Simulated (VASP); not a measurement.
# Mo: single point with PBE+D3(BJ)

The system is Mo.

```
Mo
1.0
    -1.56512    1.56512    1.56512
     1.56512   -1.56512    1.56512
     1.56512    1.56512   -1.56512
Mo
1
Direct
  0.00000 0.00000 0.00000
```

* Program: VASP 6.6.1
* Task: single point
* Functional: PBE
* Dispersion: D3(BJ)
* Potentials or basis: VASP PAW PBE potentials, release 64 (Mo_sv)
* Cutoff: 500 eV
* k mesh: 18 × 18 × 18
* Occupations: gaussian, width 0.1 eV
* Spin: no spin polarisation
* Dipole correction: no
* Further INCAR settings: ALGO = Normal; EDIFF = 1e-06; NBANDS = 13

```
Pressure                   : 0.6 GPa
Band gap on the k mesh     : zero (bands 7 and 8 overlap by 5.49 eV)
Dispersion energy per atom : -0.728 eV
```

Levels at points of the mesh, in eV from the Fermi level:
```tsv
k point	band 4	band 5	band 6	band 7	band 8	band 9	band 10	band 11
(0.00, 0.00, 0.00)	-34.53	-7.32	-1.43	-1.43	-1.43	1.67	1.67	14.84
(0.50, 0.00, 0.00)	-34.54	-5.47	-3.52	1.68	1.71	2.36	4.85	11.92
(0.50, 0.50, 0.50)	-35.55	-5.61	-5.61	4.07	4.07	4.07	9.19	9.19
```

It took 16 s on 1 thread of Intel Xeon 8481C, with other jobs on the host, peak memory 0.16 GiB.
